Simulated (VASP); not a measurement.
Zr6N7, 26 atoms in the cell. The cell holds a slab with vacuum, 26 atoms: a = 6.448 Å, b = 6.448 Å, c = 22.559 Å, α = 90.00°, β = 90.00°, γ = 90.00°. 

| Property | Result |
| --- | --- |
| Program | VASP 6.6.1 |
| Task | single point |
| Functional | PBE |
| Dispersion | D3(BJ) |
| Potentials or basis | VASP PAW PBE potentials, release 64 (Zr_sv, N) |
| Cutoff | 520 eV |
| k mesh | 3 × 3 × 1 |
| Occupations | gaussian, width 0.1 eV |
| Spin | no spin polarisation |
| Dipole correction | yes |
| Further INCAR settings | ALGO = Normal; EDIFF = 1e-06; NBANDS = 126; NELMDL = -8 |

Potentials or basis: VASP PAW PBE potentials, release 64 (Zr_sv, N).

The run is started by

```console
$ cat potpaw_PBE.64/Zr_sv/POTCAR potpaw_PBE.64/N/POTCAR > POTCAR
$ mpirun -np 1 vasp_std > vasp.out
```

Hardware: 1 thread of Oxide Virtual Turin-like Processor, with other jobs on the host.

Task: Estimate the wall time of this run.

Result: Wall time 40 min on 1 thread of Oxide Virtual Turin-like Processor, on a shared host, peak memory 0.93 GiB. Counts: scf iterations 31, k points 5.
